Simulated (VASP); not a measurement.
The system is Si2W.

```xyz
3
Lattice="-1.6069 1.6069 3.9150 1.6069 -1.6069 3.9150 1.6069 1.6069 -3.9150" Properties=species:S:1:pos:R:3 pbc="T T T"
W     0.0000    0.0000    0.0000
Si    0.0000    0.0000    5.2092
Si    0.0000    0.0000    2.6207
```

```yaml
Program: VASP 6.6.1
Task: relaxation of cell and atoms
Functional: PBE
Potentials_or_basis: VASP PAW PBE potentials, release 64 (W_sv, Si)
Cutoff: 600 eV
k_mesh: 12 × 12 × 12
Occupations: fermi-dirac, width 0.05 eV
Spin: no spin polarisation
```

At the start: pressure 3.4 GPa; volume 13.48 Å³/atom.

Question: Where does the relaxation end?

Answer: Over 5 steps the energy falls by 2.1 meV/atom and the volume is 13.68 Å³/atom (+1.5 %); space group I4/mmm (No. 139, to 0.1 Å) before and after.

The path:
```csv
step,energy change (eV),largest force (eV/Å),pressure (GPa),volume (Å³)
1,0.0000,0.0786,3.39,40.44
2,0.0134,0.1010,-5.53,42.13
3,-0.0064,0.0105,-0.02,41.04
4,-0.0064,0.0118,0.04,41.03
5,-0.0064,0.0027,0.05,41.03
```

Final structure:
```cif
data_structure
_symmetry_space_group_name_H-M 'P 1'
_symmetry_Int_Tables_number 1
_cell_length_a 4.5486
_cell_length_b 4.5486
_cell_length_c 4.5486
_cell_angle_alpha 138.414
_cell_angle_beta 138.414
_cell_angle_gamma 60.270
_cell_volume 41.03
loop_
_atom_site_label
_atom_site_type_symbol
_atom_site_fract_x
_atom_site_fract_y
_atom_site_fract_z
_atom_site_occupancy
W1 W 0.00000 0.00000 0.00000 1
Si1 Si 0.66553 0.66553 0.00000 1
Si2 Si 0.33447 0.33447 0.00000 1
```

Time and hardware: the PBE cell relaxation behind this (3 atoms in its input) took 12 min (wall time) on one MPI rank of AMD EPYC 7R43 (Zen 3). The command was `mpirun -np 1 vasp_std > vasp.out`. The host was shared with other jobs.
